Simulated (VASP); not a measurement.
SnTe2: single point with PBE

SnTe2:

```
Sn Te
1.0
     2.07756    1.19948    6.19924
    -2.07756    1.19948    6.19924
     0.00000   -2.39896    6.19924
Sn Te
1 2
Direct
  0.99893 0.99893 0.99893
  0.43602 0.43602 0.43602
  0.23172 0.23172 0.23172
```

- Program: VASP 6.6.1
- Task: single point
- Functional: PBE
- Potentials or basis: VASP PAW PBE potentials, release 64 (Sn_d, Te)
- Cutoff: 500 eV
- k mesh: 6 × 6 × 6
- Occupations: methfessel-paxton, width 0.05 eV
- Spin: no spin polarisation

- Pressure: 1.7 GPa
- Largest force: 0.250 eV/Å
- Band gap on the k mesh: zero (bands 13 and 14 overlap by 1.49 eV)

Forces on the atoms (eV/Å):
```
Sn   0.000  0.000  0.030
Te   0.000  0.000  0.219
Te   0.000  0.000 -0.250
```

Stress tensor (GPa, compression positive):
```
1.67 0.00 0.00
0.00 1.67 0.00
0.00 0.00 1.88
```

Levels at points of the mesh, in eV from the Fermi level:
```tsv
k point	band 11	band 12	band 13	band 14	band 15	band 16
(0.00, 0.00, 0.00)	-0.81	-0.80	-0.80	-0.45	2.78	2.78
(0.50, 0.00, 0.00)	-2.36	-2.03	-1.91	0.35	1.38	3.67
(0.50, 0.50, 0.00)	-2.93	-2.11	-0.16	0.56	2.29	2.53
(0.50, 0.50, 0.50)	-1.51	0.16	0.16	1.37	2.43	2.43
```

Wall time 93 s on 1 thread of Intel Xeon 8481C (shared host), peak memory 0.34 GiB.

Caveat: spin-orbit coupling is left out, which moves the levels of the heavy elements.
